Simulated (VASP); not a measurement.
Crystal: HoTe.

```
Ho Te
1.0
     4.08937    0.00000    0.00000
    -2.04468    3.54150    0.00000
     0.00000    0.00000    3.99102
Ho Te
1 1
Direct
  0.00000 0.00000 0.00000
  0.66667 0.33333 0.50000
```

Base run:

| Item | Value |
| --- | --- |
| Program | VASP 6.6.1 |
| Functional | LDA |
| Potentials or basis | VASP PAW PBE potentials, release 64 (Ho, Te) |
| Cutoff | 600 eV |
| k mesh | 5 × 5 × 5 |
| Occupations | gaussian, width 0.05 eV |
| Spin | collinear spin, ferromagnetic start |
| Starting moments | [4.0, 0.0] μB |
| Hubbard terms | Ho f U = 1.0 eV |

Its results: pressure -0.5 GPa.

Q: The run is repeated on the same cell with these changes: spin from collinear spin, ferromagnetic start to no spin polarisation; further incar settings from ALGO = Normal; EDIFF = 1e-06; NBANDS = 24 to ALGO = Normal; EDIFF = 1e-06; NBANDS = 20. What comes out?

A: Pressure 0.5 GPa.

Caveats: the PAW data sets were made with another functional, which shifts forces and pressure a little; the magnetic or orbital state may not be the lowest (at least some runs); an odd number of electrons without spin polarisation forces a metal (at least some runs); a magnetic or distorted state may lie lower (at least some runs); U without spin polarisation on a metal has little footing (at least some runs).

Time and hardware: of two timed runs behind this (LDA+U single point; inputs of 2 atoms), the shorter needed 53 s of wall time and the longer 64 s, on one MPI rank of Intel Xeon 8481C. Launch command: `mpirun -np 1 vasp_std > vasp.out`. The hosts were shared with other jobs.
